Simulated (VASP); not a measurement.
# Rb2CdSe2O6 (R-3m) in VASP: further runs

Rb2CdSe2O6 is run at these levels: PBE; tasks: single point.

All numbers are computed with VASP 6.6.1; they aren't measurements. Logs are shortened: lines on timing, memory, paths and dates and some standing lists are left out, and cuts for length are marked.

### Step 1. The cell of the first run

Symmetry: R-3m, No. 166, trigonal system. The conventional cell has a = 5.756 Å, b = 5.756 Å, c = 19.718 Å, α = 90.00°, β = 90.00°, γ = 120.00°. Within 3.9 Å of Rb (site symmetry 3m) lie 9 O at 2.97 to 3.12 Å and 4 Se at 3.48 to 3.83 Å and 3 Rb at 3.53 Å and 1 Cd at 3.88 Å. Within 3.1 Å of Cd (site symmetry -3m) lie 6 O at 2.33 Å. Se (site symmetry 3m) has 3 O at 1.70 Å within 2.3 Å. O (site symmetry m) has 1 Se at 1.70 Å and 1 Cd at 2.33 Å within 2.4 Å.

### Step 2. Single point, PBE

INCAR

```
  ALGO = Normal
  EDIFF = 1E-6
  ENCUT = 520
  GGA = PE
  ISIF = 2
  ISMEAR = -1
  LASPH = True
  LCHARG = True
  LELF = True
  LREAL = False
  LVHAR = True
  LWAVE = False
  NBANDS = 50
  NELM = 100
  PREC = Accurate
  SIGMA = 0.02
```

KPOINTS

```
k-points
0
Gamma
  6 6 6
```

POSCAR

```
Rb2CdSe2O6
1.0
    2.8782234451      1.6617430808      6.5726214865
   -2.8782234451      1.6617430808      6.5726214865
    0.0000000000     -3.3234861616      6.5726214865
Rb Cd Se O
2 1 2 6
Direct
    0.8032716874      0.8032716874      0.8032716874
    0.1967283126      0.1967283126      0.1967283126
    0.0000000000      0.0000000000      0.0000000000
    0.6268345750      0.6268345750      0.6268345750
    0.3731654250      0.3731654250      0.3731654250
    0.7449463368      0.2811617129      0.7449463368
    0.7449463368      0.7449463368      0.2811617129
    0.2811617129      0.7449463368      0.7449463368
    0.2550536632      0.7188382871      0.2550536632
    0.7188382871      0.2550536632      0.2550536632
    0.2550536632      0.2550536632      0.7188382871
```

Potentials or basis: VASP PAW PBE potentials, release 64 (Rb_sv, Cd, Se, O).

Command:

```sh
> cat potpaw_PBE.64/Rb_sv/POTCAR potpaw_PBE.64/Cd/POTCAR potpaw_PBE.64/Se/POTCAR potpaw_PBE.64/O/POTCAR > POTCAR
> mpirun -np 1 vasp_std > vasp.out
```

OUTCAR:

```text
EDIFF = 1E-6
   ENCUT = 520
   GGA = PE
   ISIF = 2
   ISMEAR = -1
   LASPH = True
   LREAL = False
   NELM = 100
   PREC = Accurate

 ion  position               nearest neighbor table
   1  0.803  0.803  0.803-   7 2.97   6 2.97   8 2.97  10 3.12   9 3.12   9 3.12  10 3.12  11 3.12
                            11 3.12   4 3.48   2 3.53   2 3.53   2 3.53   5 3.83   5 3.83   5 3.83
   2  0.197  0.197  0.197-  11 2.97  10 2.97   9 2.97   8 3.12   6 3.12   8 3.12   6 3.12   7 3.12
                             7 3.12   5 3.48   1 3.53   1 3.53   1 3.53   4 3.83   4 3.83   4 3.83
   3  0.000  0.000  0.000-   7 2.33  11 2.33   8 2.33   9 2.33  10 2.33   6 2.33   1 3.88   2 3.88
                             1 4.28   2 4.28   1 4.28   1 4.28   2 4.28   2 4.28
   4  0.627  0.627  0.627-   7 1.70   6 1.70   8 1.70   1 3.48   2 3.83   2 3.83   2 3.83
   5  0.373  0.373  0.373-  11 1.70  10 1.70   9 1.70   2 3.48   1 3.83   1 3.83   1 3.83
   6  0.745  0.281  0.745-   4 1.70   3 2.33   1 2.97   2 3.12   2 3.12
   7  0.745  0.745  0.281-   4 1.70   3 2.33   1 2.97   2 3.12   2 3.12
   8  0.281  0.745  0.745-   4 1.70   3 2.33   1 2.97   2 3.12   2 3.12
   9  0.255  0.719  0.255-   5 1.70   3 2.33   2 2.97   1 3.12   1 3.12
  10  0.719  0.255  0.255-   5 1.70   3 2.33   2 2.97   1 3.12   1 3.12
  11  0.255  0.255  0.719-   5 1.70   3 2.33   2 2.97   1 3.12   1 3.12

  LATTYP: Found a trigonal (rhomboedric) cell.
 ALAT       =     7.3651146272
 COS(alpha) =     0.6945641658

  Lattice vectors:

 A1 = (   2.8782234451,   1.6617430808,   6.5726214865)
 A2 = (  -2.8782234451,   1.6617430808,   6.5726214865)
 A3 = (   0.0000000000,  -3.3234861616,   6.5726214865)

Analysis of symmetry for initial positions (statically):
=====================================================================
 Subroutine PRICEL returns:
 Original cell was already a primitive cell.

 Routine SETGRP: Setting up the symmetry group for a
 trigonal (rhombohedral) supercell.

 Subroutine GETGRP returns: Found 12 space group operations
 (whereof 12 operations were pure point group operations)
 out of a pool of 12 trial point group operations.

The static configuration has the point symmetry D_3d.

Analysis of symmetry for dynamics (positions and initial velocities):
=====================================================================
 Subroutine PRICEL returns:
 Original cell was already a primitive cell.

 Routine SETGRP: Setting up the symmetry group for a
 trigonal (rhombohedral) supercell.

 Subroutine GETGRP returns: Found 12 space group operations
 (whereof 12 operations were pure point group operations)
 out of a pool of 12 trial point group operations.

The dynamic configuration has the point symmetry D_3d.

 Subroutine INISYM returns: Found 12 space group operations
 (whereof 12 operations are pure point group operations),
 and found     1 'primitive' translations

----------------------------------------------------------------------------------------

                                     Primitive cell

  volume of cell :     188.6159

  direct lattice vectors                    reciprocal lattice vectors
     2.878223445  1.661743081  6.572621487     0.173718271  0.100296290  0.050715431
    -2.878223445  1.661743081  6.572621487    -0.173718271  0.100296290  0.050715431
     0.000000000 -3.323486162  6.572621487     0.000000000 -0.200592581  0.050715431

  length of vectors
     7.365114627  7.365114627  7.365114627     0.206904419  0.206904419  0.206904419

  position of ions in fractional coordinates (direct lattice)
     0.803271687  0.803271687  0.803271687
     0.196728313  0.196728313  0.196728313
     0.000000000  0.000000000  0.000000000
     0.626834575  0.626834575  0.626834575
     0.373165425  0.373165425  0.373165425
     0.744946337  0.281161713  0.744946337
     0.744946337  0.744946337  0.281161713
     0.281161713  0.744946337  0.744946337
     0.255053663  0.718838287  0.255053663
     0.718838287  0.255053663  0.255053663
     0.255053663  0.255053663  0.718838287

  ion indices of the primitive-cell ions
   primitive index   ion index
                 1           1
                 2           2
                 3           3
                 4           4
                 5           5
                 6           6
                 7           7
                 8           8
                 9           9
                10          10
                11          11

----------------------------------------------------------------------------------------

 KPOINTS: k-points

Automatic generation of k-mesh.
 Grid dimensions read from file:
 generate k-points for:    6    6    6

 Generating k-lattice:

  Cartesian coordinates                     Fractional coordinates (reciprocal lattice)
     0.028953045  0.016716048  0.008452572     0.166666667  0.000000000 -0.000000000
    -0.028953045  0.016716048  0.008452572     0.000000000  0.166666667 -0.000000000
     0.000000000 -0.033432097  0.008452572    -0.000000000 -0.000000000  0.166666667

  Length of vectors
     0.034484070  0.034484070  0.034484070

  Shift w.r.t. Gamma in fractional coordinates (k-lattice)
     0.000000000  0.000000000  0.000000000

 Subroutine IBZKPT returns following result:
 ===========================================

 Found     32 irreducible k-points:

 Following reciprocal coordinates:
            Coordinates               Weight
  0.000000  0.000000  0.000000      1.000000
  0.166667  0.000000 -0.000000      6.000000
  0.333333  0.000000  0.000000      6.000000
  0.500000 -0.000000 -0.000000      3.000000
  0.166667  0.166667 -0.000000      6.000000
  0.333333  0.166667  0.000000     12.000000
[... 16 lines left out ...]
  0.500000  0.500000  0.166667      6.000000
 -0.333333  0.500000  0.166667     12.000000
 [... further k-points ...]
   k-points           NKPTS =     32   k-points in BZ     NKDIM =     32   number of bands    NBANDS=     50
   number of dos      NEDOS =    301   number of ions     NIONS =     11
   total plane-waves  NPLWV = 175616
   dimension x,y,z NGX =    56 NGY =   56 NGZ =   56
   dimension x,y,z NGXF=   112 NGYF=  112 NGZF=  112
   ions per type =               2   1   2   6
   NGX,Y,Z   is equivalent  to a cutoff of  12.64, 12.64, 12.64 a.u.
   NGXF,Y,Z  is equivalent  to a cutoff of  25.28, 25.28, 25.28 a.u.
 SYSTEM =  unknown system
   PREC   = accura    normal or accurate (medium, high low for compatibility)
   ISTART =      0    job   : 0-new  1-cont  2-samecut
   ICHARG =      2    charge: 1-file 2-atom 10-const
   ISPIN  =      1    spin polarized calculation?
   LNONCOLLINEAR =      F non collinear calculations
   LSORBIT =      F    spin-orbit coupling
   LASPH  =      T    aspherical Exc in radial PAW
   ENCUT  =  520.0 eV  38.22 Ry    6.18 a.u.  13.69 13.69 13.69*2*pi/ulx,y,z
   NELM   =    100;   NELMIN=  2; NELMDL= -5     # of ELM steps
   EDIFF  = 0.1E-05   stopping-criterion for ELM
   LREAL  =      F    real-space projection
   EDIFFG = 0.1E-04   stopping-criterion for IOM
   NSW    =      0    number of steps for IOM
   IBRION =     -1    ionic relax: 0-MD 1-quasi-New 2-CG
   NFREE  =      0    steps in history (QN), initial steepest desc. (CG)
   ISIF   =      2    stress and relaxation
   ISYM   =      2    0-nonsym 1-usesym 2-fastsym
   POTIM  = 0.5000    time-step for ionic-motion
   TEBEG  =    0.0;   TEEND  =   0.0 temperature during run
   PSTRESS=    0.0 pullay stress
   NELECT =      78.0000    total number of electrons
   NUPDOWN=      -1.0000    fix difference up-down
   EMIN   =  10.00;   EMAX   =-10.00  energy-range for DOS
   EFERMI =   0.00;   METHOD = LEGACY
   ISMEAR =    -1;   SIGMA  =   0.02  broadening in eV -4-tet -1-fermi 0-gaus
   EFERMI_NEDOS =   21; number of points for ismear=-14 and -15
   IALGO  =     38    algorithm
   IMIX   =      4    mixing-type and parameters
     AMIX     =   0.40;   BMIX     =  1.00
     AMIX_MAG =   1.60;   BMIX_MAG =  1.00
  volume/ion in A,a.u.               =      17.15       115.71
  Fermi-wavevector in a.u.,A,eV,Ry     =   1.219683  2.304867 20.240387  1.487626
  Thomas-Fermi vector in A             =   2.354927
   LORBIT       =      0    0 simple, 1 ext, 2 COOP (PROOUT), +10 PAW based schemes
   GGA     = PE    functional components
   LHFCALC =     F    Hartree Fock is set to
   AEXX    =    0.0000 exact exchange contribution
   IVDW    =     0    specifies the selected vdW correction
   LEPSILON=     F    determine dielectric tensor
   LRPA    =     F    only Hartree local field effects (RPA)
 non-spin polarized calculation
  energy-cutoff  :      520.00
  volume of cell :      188.62
 maximum number of plane-waves:      5137
   NGX = 27   NGY = 27   NGZ = 27

 number of electron      78.0000005 magnetization

 Free energy of the ion-electron system (eV)
  ---------------------------------------------------
  ext. energy  EPLUGINS =         0.00000000
  ---------------------------------------------------
  free energy    TOTEN  =       -53.24411482 eV

  energy without entropy =      -53.24411482  energy(sigma->0) =      -53.24411482

 E-fermi :   1.1099     XC(G=0):  -9.3550

 val. band max:        0.5848418627   @ k =  -0.3333   0.3333   0.0000
 cond. band min:       4.4252314673   @ k =   0.0000   0.0000   0.0000
 fundamental gap:      3.8403896046
 Fermi energy:         1.1099219017

 k-point     1 :       0.0000    0.0000    0.0000
  band No.  band energies     occupation
      1     -24.0113      2.00000
      2     -23.8473      2.00000
      3     -19.3768      2.00000
      4     -19.2115      2.00000
      5     -16.5830      2.00000
      6     -16.5830      2.00000
[... 42 lines left out ...]
     49       9.7148      0.00000
     50       9.7848      0.00000

 k-point     2 :       0.1667    0.0000   -0.0000
  band No.  band energies     occupation
      1     -24.0011      2.00000
      2     -23.8567      2.00000
      3     -19.3592      2.00000
      4     -19.2132      2.00000
      5     -16.6249      2.00000
      6     -16.5922      2.00000
[... 42 lines left out ...]
     49       9.5257      0.00000
     50       9.6349      0.00000

 k-point     3 :       0.3333    0.0000    0.0000
  band No.  band energies     occupation
      1     -23.9751      2.00000
      2     -23.8810      2.00000
      3     -19.3170      2.00000
      4     -19.2230      2.00000
      5     -16.7073      2.00000
      6     -16.6148      2.00000
[... 42 lines left out ...]
     49       9.3556      0.00000
     50       9.3825      0.00000

 k-point     4 :       0.5000   -0.0000   -0.0000
  band No.  band energies     occupation
      1     -23.9544      2.00000
      2     -23.9009      2.00000
      3     -19.2863      2.00000
      4     -19.2372      2.00000
      5     -16.7483      2.00000
      6     -16.6261      2.00000
[... 999 lines left out ...]
 k-point    23 :       0.5000    0.5000    0.1667
  band No.  band energies     occupation
      1     -23.9746      2.00000
      2     -23.8811      2.00000
      3     -19.3112      2.00000
      4     -19.2320      2.00000
      5     -16.7082      2.00000
      6     -16.6136      2.00000
[... 42 lines left out ...]
     49       9.2137      0.00000
     50       9.3376      0.00000

 k-point    24 :      -0.3333    0.5000    0.1667
  band No.  band energies     occupation
      1     -23.9544      2.00000
      2     -23.9006      2.00000
      3     -19.2781      2.00000
      4     -19.2473      2.00000
      5     -16.7587      2.00000
      6     -16.6215      2.00000
[... 42 lines left out ...]
     49       8.9619      0.00000
     50       9.4548      0.00000

 [... further k-points ...]

------------------------ aborting loop because EDIFF is reached ----------------------------------------

  FORCE on cell =-STRESS in cart. coord.  units (eV):
  Direction    XX          YY          ZZ          XY          YZ          ZX
  --------------------------------------------------------------------------------------
  -------------------------------------------------------------------------------------
  Total        6.2660178      6.2660178      4.2594198      0.0000000     -0.0000000      0.0000000
  in kB       53.2260147     53.2260147     36.1811835      0.0000000     -0.0000000      0.0000000
  external PRESSURE =      47.5444043 kB  Pullay stress =       0.0000000 kB

 VOLUME and BASIS-vectors are now :
 -----------------------------------------------------------------------------
  energy-cutoff  :      520.00
  volume of cell :      188.62
      direct lattice vectors                 reciprocal lattice vectors
     2.878223445  1.661743081  6.572621487     0.173718271  0.100296290  0.050715431
    -2.878223445  1.661743081  6.572621487    -0.173718271  0.100296290  0.050715431
     0.000000000 -3.323486162  6.572621487     0.000000000 -0.200592581  0.050715431

 POSITION                                       TOTAL-FORCE (eV/Angst)
 -----------------------------------------------------------------------------------
      0.00000      0.00000     15.83880         0.000000      0.000000     -0.035771
      0.00000      0.00000      3.87906         0.000000      0.000000      0.035771
      0.00000      0.00000      0.00000         0.000000      0.000000     -0.000000
      0.00000      0.00000     12.35984         0.000000      0.000000      1.058130
      0.00000      0.00000      7.35803         0.000000      0.000000     -1.058130
      1.33488     -0.77069     11.64047         0.562216     -0.324596     -0.457382
      0.00000      1.54138     11.64047         0.000000      0.649191     -0.457382
     -1.33488     -0.77069     11.64047        -0.562216     -0.324596     -0.457382
     -1.33488      0.77069      8.07739        -0.562216      0.324596      0.457382
      1.33488      0.77069      8.07739         0.562216      0.324596      0.457382
      0.00000     -1.54138      8.07739         0.000000     -0.649191      0.457382
 -----------------------------------------------------------------------------------
    total drift:                               -0.000000      0.000000     -0.000000

  FREE ENERGIE OF THE ION-ELECTRON SYSTEM (eV)
  ---------------------------------------------------
  free  energy   TOTEN  =       -53.2441148247 eV

  energy  without entropy=      -53.2441148247  energy(sigma->0) =      -53.24411482
```

It took 10 min on 1 thread of Intel Xeon Platinum 8488C (Sapphire Rapids), shared host; peak memory 0.57 GiB.

What came out:

```
Free energy            : -53.2441 eV
Pressure               : 4.8 GPa
Largest force          : 1.058 eV/Å
Band gap on the k mesh : 3.84 eV (least direct gap 4.06 eV)
```

Forces in eV/Å, atoms in the order of the input:
```
Rb   0.000  0.000 -0.036
Rb   0.000  0.000  0.036
Cd   0.000  0.000  0.000
Se   0.000  0.000  1.058
Se   0.000  0.000 -1.058
O    0.562 -0.325 -0.457
O    0.000  0.649 -0.457
O   -0.562 -0.325 -0.457
O   -0.562  0.325  0.457
O    0.562  0.325  0.457
O    0.000 -0.649  0.457
```

Caveat: the cell stands under pressure; forces of over 1 eV/Å act on the atoms, so gaps and moduli don't describe the material at rest. A k mesh can miss the band edges.

(Part 1 of 2 ends here.)
